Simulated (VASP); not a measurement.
# PtS3 (R-3c) in VASP: further runs

PtS3 is run at these levels: PBE; tasks: single point.

All numbers are computed with VASP 6.6.1; they aren't measurements. Logs are shortened: lines on timing, memory, paths and dates and some standing lists are left out, and cuts for length are marked.

## (1) The cell of the first run

The structure is trigonal, space group R-3c (No. 167). The conventional cell has a = 5.817 Å, b = 5.817 Å, c = 14.417 Å, α = 90.00°, β = 90.00°, γ = 120.00°. Pt (site symmetry -3) has 6 S at 2.39 Å within 3.2 Å. Within 3.2 Å of S (site symmetry 2) lie 2 Pt at 2.39 Å and 8 S at 2.96 to 3.17 Å.

## (2) Single point, PBE

The input, INCAR:

```
ALGO = Normal ; EDIFF = 1E-6
ENCUT = 500 ; GGA = PE
GGA_COMPAT = F ; ISIF = 2
ISMEAR = 0 ; LASPH = T
LCHARG = T ; LELF = T
LREAL = F ; LVHAR = T
LWAVE = F ; NBANDS = 38
NELM = 120 ; PREC = Accurate
SIGMA = 0.1
```

The input, KPOINTS:

```
k-points
0
Gamma
  3 3 3
```

The input, POSCAR:

```
PtS3
1.0
    2.9083370304      1.6791291674      4.8057584902
   -2.9083370304      1.6791291674      4.8057584902
    0.0000000000     -3.3582583348      4.8057584902
Pt S
2 6
Direct
    0.5000000000      0.5000000000      0.5000000000
    0.0000000000      0.0000000000      0.0000000000
    0.0440015146      0.4559984854      0.7500000000
    0.7500000000      0.0440015146      0.4559984854
    0.4559984854      0.7500000000      0.0440015146
    0.9559984854      0.5440015146      0.2500000000
    0.2500000000      0.9559984854      0.5440015146
    0.5440015146      0.2500000000      0.9559984854
```

Potentials or basis: VASP PAW PBE potentials, release 64 (Pt, S).

The run is started by

```sh
$ cat potpaw_PBE.64/Pt/POTCAR potpaw_PBE.64/S/POTCAR > POTCAR
$ mpirun -np 1 vasp_std > vasp.out
```

OUTCAR:

```text
EDIFF = 1E-6
   ENCUT = 500
   GGA = PE
   ISIF = 2
   ISMEAR = 0
   LASPH = T
   LREAL = F
   NELM = 120
   PREC = Accurate

 ion  position               nearest neighbor table
   1  0.500  0.500  0.500-   4 2.39   7 2.39   6 2.39   3 2.39   5 2.39   8 2.39
   2  0.000  0.000  0.000-   5 2.39   8 2.39   6 2.39   3 2.39   7 2.39   4 2.39
   3  0.044  0.456  0.750-   1 2.39   2 2.39
   4  0.750  0.044  0.456-   1 2.39   2 2.39
   5  0.456  0.750  0.044-   2 2.39   1 2.39
   6  0.956  0.544  0.250-   1 2.39   2 2.39
   7  0.250  0.956  0.544-   1 2.39   2 2.39
   8  0.544  0.250  0.956-   2 2.39   1 2.39

  LATTYP: Found a trigonal (rhomboedric) cell.
 ALAT       =     5.8628673624
 COS(alpha) =     0.5078479217

  Lattice vectors:

 A1 = (   2.9083370304,   1.6791291674,   4.8057584902)
 A2 = (  -2.9083370304,   1.6791291674,   4.8057584902)
 A3 = (   0.0000000000,  -3.3582583348,   4.8057584902)

Analysis of symmetry for initial positions (statically):
=====================================================================
 Subroutine PRICEL returns:
 Original cell was already a primitive cell.

 Routine SETGRP: Setting up the symmetry group for a
 trigonal (rhombohedral) supercell.

 Subroutine GETGRP returns: Found 12 space group operations
 (whereof  6 operations were pure point group operations)
 out of a pool of 12 trial point group operations.

The static configuration has the point symmetry S_6 .
 The point group associated with its full space group is D_3d.

Analysis of symmetry for dynamics (positions and initial velocities):
=====================================================================
 Subroutine PRICEL returns:
 Original cell was already a primitive cell.

 Routine SETGRP: Setting up the symmetry group for a
 trigonal (rhombohedral) supercell.

 Subroutine GETGRP returns: Found 12 space group operations
 (whereof  6 operations were pure point group operations)
 out of a pool of 12 trial point group operations.

The dynamic configuration has the point symmetry S_6 .
 The point group associated with its full space group is D_3d.

 Subroutine INISYM returns: Found 12 space group operations
 (whereof  6 operations are pure point group operations),
 and found     1 'primitive' translations

----------------------------------------------------------------------------------------

[... 90 lines left out ...]
   NFREE  =      0    steps in history (QN), initial steepest desc. (CG)
   ISIF   =      2    stress and relaxation
   ISYM   =      2    0-nonsym 1-usesym 2-fastsym
   POTIM  = 0.5000    time-step for ionic-motion
   TEBEG  =    0.0;   TEEND  =   0.0 temperature during run
   PSTRESS=    0.0 pullay stress
   NELECT =      56.0000    total number of electrons
   NUPDOWN=      -1.0000    fix difference up-down
   EMIN   =  10.00;   EMAX   =-10.00  energy-range for DOS
   EFERMI =   0.00;   METHOD = LEGACY
   ISMEAR =     0;   SIGMA  =   0.10  broadening in eV -4-tet -1-fermi 0-gaus
   EFERMI_NEDOS =   21; number of points for ismear=-14 and -15
   IALGO  =     38    algorithm
   IMIX   =      4    mixing-type and parameters
     AMIX     =   0.40;   BMIX     =  1.00
     AMIX_MAG =   1.60;   BMIX_MAG =  1.00
  volume/ion in A,a.u.               =      17.60       118.78
  Fermi-wavevector in a.u.,A,eV,Ry     =   1.203899  2.275040 19.719924  1.449374
  Thomas-Fermi vector in A             =   2.339640
   LORBIT       =      0    0 simple, 1 ext, 2 COOP (PROOUT), +10 PAW based schemes
   GGA     = PE    functional components
   LHFCALC =     F    Hartree Fock is set to
   AEXX    =    0.0000 exact exchange contribution
   IVDW    =     0    specifies the selected vdW correction
   LEPSILON=     F    determine dielectric tensor
   LRPA    =     F    only Hartree local field effects (RPA)
 non-spin polarized calculation
 Gauss-broadening in eV      SIGMA  =   0.10
  energy-cutoff  :      500.00
  volume of cell :      140.81
 maximum number of plane-waves:      3588
 NGX is ok and might be reduce to    48
   NGX = 21   NGY = 21   NGZ = 21

 number of electron      56.0000002 magnetization

 Free energy of the ion-electron system (eV)
  ---------------------------------------------------
  ext. energy  EPLUGINS =         0.00000000
  ---------------------------------------------------
  free energy    TOTEN  =       -36.42441102 eV

  energy without entropy =      -36.38686117  energy(sigma->0) =      -36.40563609

 E-fermi :   7.0030     XC(G=0): -10.9059

 val. band max:        6.9749245538   @ k =   0.3333   0.3333   0.3333
 cond. band min:       7.0327223426   @ k =  -0.3333   0.3333   0.0000
 fundamental gap:      0.0577977887
 Fermi energy:         7.0029585577

 k-point     1 :       0.0000    0.0000    0.0000
  band No.  band energies     occupation
      1      -8.4265      2.00000
      2      -6.1276      2.00000
      3      -6.1276      2.00000
      4      -5.2664      2.00000
      5      -5.2379      2.00000
      6      -5.2379      2.00000
[... 235 lines left out ...]
     37      14.2367      0.00000
     38      14.2378      0.00000

------------------------ aborting loop because EDIFF is reached ----------------------------------------

  FORCE on cell =-STRESS in cart. coord.  units (eV):
  Direction    XX          YY          ZZ          XY          YZ          ZX
  --------------------------------------------------------------------------------------
  -------------------------------------------------------------------------------------
  Total       -0.4150312     -0.4150312     -0.3452405      0.0000000     -0.0000000      0.0000000
  in kB       -4.7222541     -4.7222541     -3.9281699      0.0000000     -0.0000000      0.0000000
  external PRESSURE =      -4.4575594 kB  Pullay stress =       0.0000000 kB

 VOLUME and BASIS-vectors are now :
 -----------------------------------------------------------------------------
  energy-cutoff  :      500.00
  volume of cell :      140.81
      direct lattice vectors                 reciprocal lattice vectors
     2.908337030  1.679129167  4.805758490     0.171919552  0.099257800  0.069361233
    -2.908337030  1.679129167  4.805758490    -0.171919552  0.099257800  0.069361233
     0.000000000 -3.358258335  4.805758490     0.000000000 -0.198515600  0.069361233

 POSITION                                       TOTAL-FORCE (eV/Angst)
 -----------------------------------------------------------------------------------
      0.00000      0.00000      7.20864         0.000000      0.000000      0.000000
      0.00000      0.00000      0.00000         0.000000      0.000000      0.000000
     -1.19823     -1.67913      6.00720         0.037695      0.000000      0.000000
      2.05328     -0.19813      6.00720        -0.018847      0.032645      0.000000
     -0.85506      1.87726      6.00720        -0.018847     -0.032645      0.000000
      1.19823      1.67913      8.41008        -0.037695      0.000000     -0.000000
     -2.05328      0.19813      8.41008         0.018847     -0.032645      0.000000
      0.85506     -1.87726      8.41008         0.018847      0.032645      0.000000
 -----------------------------------------------------------------------------------
    total drift:                                0.000000     -0.000000     -0.000000

  FREE ENERGIE OF THE ION-ELECTRON SYSTEM (eV)
  ---------------------------------------------------
  free  energy   TOTEN  =       -36.4244110152 eV

  energy  without entropy=      -36.3868611666  energy(sigma->0) =      -36.40563609
```

stdout:

```text
POSCAR found type information on POSCAR PtS
 POSCAR found :  2 types and       8 ions
 scaLAPACK will be used
 LDA part: xc-table for (Slater+PW92), standard interpolation
 POSCAR, INCAR and KPOINTS ok, starting setup
 FFT: planning ... GRIDC
 FFT: planning ... GRID_SOFT
 FFT: planning ... GRID
 WAVECAR not read
 entering main loop
```

Run time: 54 s. Hardware: 1 thread of Intel Xeon 8481C, shared host; peak memory 0.31 GiB.

Results:

```yaml
Free_energy: -36.4244 eV
Pressure: -0.4 GPa
Largest_force: 0.038 eV/Å
Band_gap_on_the_k_mesh: zero (bands 28 and 29 overlap by 0.28 eV)
```

Forces in eV/Å, atoms in the order of the input:
```
Pt   0.000  0.000  0.000
Pt   0.000  0.000  0.000
S    0.038  0.000  0.000
S   -0.019  0.033  0.000
S   -0.019 -0.033  0.000
S   -0.038  0.000  0.000
S    0.019 -0.033  0.000
S    0.019  0.033  0.000
```

Caveat: the k points lie up to 0.44 Å⁻¹ apart; spin-orbit coupling is left out, which moves the levels of the heavy elements.

## (3) Single point, PBE

This run uses another cell than the first one, of 17.39 Å³/atom.

The input, INCAR:

```
SYSTEM = PtS3
  PREC = Accurate
  ENCUT = 500
  EDIFF = 1E-6
  ISMEAR = 0
  SIGMA = 0.1
  LREAL = .False.
  LASPH = .True.
  NELM = 120
  ALGO = Normal
  ISIF = 2
  LWAVE = .False.
  LCHARG = .False.
  GGA = PE
  NBANDS = 38
  GGA_COMPAT = .False.
```

The input, KPOINTS:

```
Automatic mesh
0
Gamma
  6 6 6
  0 0 0
```

The input, POSCAR:

```
PtS3
1.0
    2.8978975887      1.6731019529      4.7814371857
   -2.8978975887      1.6731019529      4.7814371857
    0.0000000000     -3.3462039059      4.7814371857
Pt S
2 6
Direct
    0.0000000000      0.0000000000      0.0000000000
    0.5000000000      0.5000000000      0.5000000000
    0.5398954241      0.9601045759      0.2500000000
    0.2500000000      0.5398954241      0.9601045759
    0.9601045759      0.2500000000      0.5398954241
    0.4601045759      0.0398954241      0.7500000000
    0.7500000000      0.4601045759      0.0398954241
    0.0398954241      0.7500000000      0.4601045759
```

Potentials or basis: VASP PAW PBE potentials, release 64 (Pt, S).

The run is started by

```sh
$ cat potpaw_PBE.64/Pt/POTCAR potpaw_PBE.64/S/POTCAR > POTCAR
$ mpirun -np 1 vasp_std > vasp.out
```

Wall time 3 min (1 thread of Intel Xeon 8481C, shared host); peak memory 0.39 GiB.

It converged, with:

```yaml
Free_energy: -36.6020 eV
Pressure: -0.4 GPa
Largest_force: 0.032 eV/Å
Band_gap_on_the_k_mesh: zero (bands 28 and 29 overlap by 1.08 eV)
```

Forces in eV/Å, atoms in the order of the input:
```
Pt   0.000  0.000  0.000
Pt   0.000  0.000  0.000
S    0.032  0.000  0.000
S   -0.016  0.028  0.000
S   -0.016 -0.028  0.000
S   -0.032  0.000  0.000
S    0.016 -0.028  0.000
S    0.016  0.028  0.000
```

Levels at points of the mesh, in eV from the Fermi level:
```csv
k point,band 24,band 25,band 26,band 27,band 28,band 29,band 30,band 31,band 32,band 33
"(0.00, 0.00, 0.00)",-2.17,-1.90,-0.25,-0.25,0.30,0.30,1.08,1.69,1.69,2.53
"(0.50, 0.00, 0.00)",-1.97,-1.31,-1.31,-0.88,-0.88,0.93,0.93,1.42,1.42,1.76
"(0.50, 0.50, 0.00)",-2.35,-1.86,-1.48,-0.94,-0.75,0.10,0.14,1.23,1.46,1.97
"(0.50, 0.50, 0.50)",-2.23,-1.57,-1.57,-0.77,-0.77,-0.77,-0.77,1.80,1.80,1.80
```

Caveat: spin-orbit coupling is left out, which moves the levels of the heavy elements.

The gap in the log of VASP goes by the Fermi energy; the results here count the filled bands.